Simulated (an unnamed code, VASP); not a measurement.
## Cu5Ni in VASP and in the unnamed code

```
Cu Ni
1.0
     2.56614    0.00000    0.00000
     0.00000    2.56614    0.00000
     0.00000    0.00000   10.67886
Cu Ni
5 1
Direct
  0.50000 0.50000 0.83828
  0.00000 0.00000 0.66921
  0.50000 0.50000 0.50000
  0.00000 0.00000 0.33079
  0.50000 0.50000 0.16172
  0.00000 0.00000 0.00000
```

Alike in both runs: task relaxation of cell and atoms; functional PBE; k mesh 14 × 14 × 4; occupations gaussian, width 0.1 eV; no spin polarisation.

|  | VASP | unnamed code |
| --- | --- | --- |
| version | VASP 6.6.1 | unnamed code |
| potentials or method | VASP PAW PBE potentials, release 64 (Cu, Ni) | scalar-relativistic, plane waves, PAW |
| plane-wave cutoff (eV) | 600 | 420 |
| valence electrons in the cell | 65 | 113 |

|  | VASP | unnamed code | unnamed code less VASP |
| --- | --- | --- | --- |
| gap on the k mesh at the Fermi level, each at its own relaxed structure (eV) | none | none | - |
| relaxed volume (Å³/atom) | 11.78 | 11.73 | -0.044 |
| relaxed length of the cell vector where the two differ most in proportion (Å) | 2.564 | 2.558 | -0.0067 |

A gap of «none» marks a metal or a gap that the smearing closes. VASP's potentials hold 65 valence electrons a cell and the unnamed code's 113, so a difference there can come from the potentials and not from the codes.

Time and hardware:

|  | VASP | unnamed code |
| --- | --- | --- |
| wall time | not given | 6.3 min |
| run on | 1 core | 1 thread |
| processor | AMD EPYC 9R45 (Zen 5) | Intel Xeon at 2.5 GHz (Skylake/Cascade Lake) |
| launch command | `mpirun -np 1 vasp_std > vasp.out` | `dft run input.yaml --threads 1 --pin off --max-ram 2560MiB --backend cpu --events-out ev --progress --plain --runs-dir out` |

Each run was timed once on a host shared with other jobs, which can slow it. The unnamed code's time covers its whole relaxation, of 6 steps. The unnamed code was a development build. These times show the scale of the cost.
